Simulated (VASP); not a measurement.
Here is a VASP 6.6.1 calculation.

Contents of INCAR:

```
ALGO = Normal ; EDIFF = 1E-6
ENCUT = 500 ; GGA = PE
GGA_COMPAT = F ; ISIF = 2
ISMEAR = 0 ; IVDW = 12
LASPH = T ; LCHARG = F
LREAL = F ; LWAVE = F
NBANDS = 13 ; NELM = 120
PREC = Accurate ; SIGMA = 0.1
```

KPOINTS

```
k-points
0
Gamma
  18 18 18
```

Contents of POSCAR:

```
W
1.0
   -1.5797573811      1.5797573811      1.5797573811
    1.5797573811     -1.5797573811      1.5797573811
    1.5797573811      1.5797573811     -1.5797573811
W
1
Direct
    0.0000000000      0.0000000000      0.0000000000
```

Potentials or basis: VASP PAW PBE potentials, release 64 (W_sv).

Command:

```sh
$ cat potpaw_PBE.64/W_sv/POTCAR > POTCAR
$ mpirun -np 1 vasp_std > vasp.out
```

Task: Estimate the band gap on the k mesh.

Result: Zero (bands 7 and 8 overlap by 6.44 eV).

Task: Estimate the dispersion energy per atom.

Result: -0.699 eV.

Task: What does it give for the pressure?

Result: 0.5 GPa.

Caveat: spin-orbit coupling is left out, which moves the levels of the heavy elements.

Cost: the PBE+D3(BJ) single point behind this needed 21 s of wall time on one MPI rank of Intel Xeon 8481C. The host was shared, so the time is rough.
